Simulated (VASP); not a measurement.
Here is a VASP 6.6.1 calculation.

The input INCAR:

```
SYSTEM = Fe
ALGO = Normal
EDIFF = 1E-6
ENCUT = 690
GGA = PE
GGA_COMPAT = .False.
ISIF = 2
ISMEAR = -1
LASPH = .True.
LCHARG = .True.
LELF = .True.
LREAL = .False.
LVHAR = .True.
LWAVE = .False.
NBANDS = 23
NELM = 120
PREC = Accurate
SIGMA = 0.1
```

File KPOINTS:

```
k-points
0
Gamma
  24 24 13
  0 0 0
```

The input POSCAR:

```
Fe
1.0
    2.3588643793      0.0000000000      0.0000000000
   -1.1794321897      2.0428364765      0.0000000000
    0.0000000000      0.0000000000      3.7301930173
Fe
2
Direct
    0.3333333333      0.6666666667      0.2500000000
    0.6666666667      0.3333333333      0.7500000000
```

Potentials or basis: VASP PAW PBE potentials, release 64 (Fe_sv).

Run with:

```console
$ cat potpaw_PBE.64/Fe_sv/POTCAR > POTCAR
$ mpirun -np 1 vasp_std > vasp.out
```

Problem. Estimate the pressure.

Solution. 47.2 GPa.

Problem. Estimate the band gap on the k mesh.

Solution. Zero (bands 16 and 17 overlap by 2.28 eV).

Stress tensor (GPa, compression positive):
```
46.52  0.00  0.00
 0.00 46.52  0.00
 0.00  0.00 48.53
```

Caveat: the cell stands under pressure; the run has no spin polarisation. Spin polarisation is off, so any magnetic state and its effect on volume and gap are missing.

The PBE single point behind this (2 atoms in its input) needed 2.3 min (wall time) on one MPI rank of Intel Xeon Platinum 8375C (Ice Lake). The host was shared, so the time is rough.
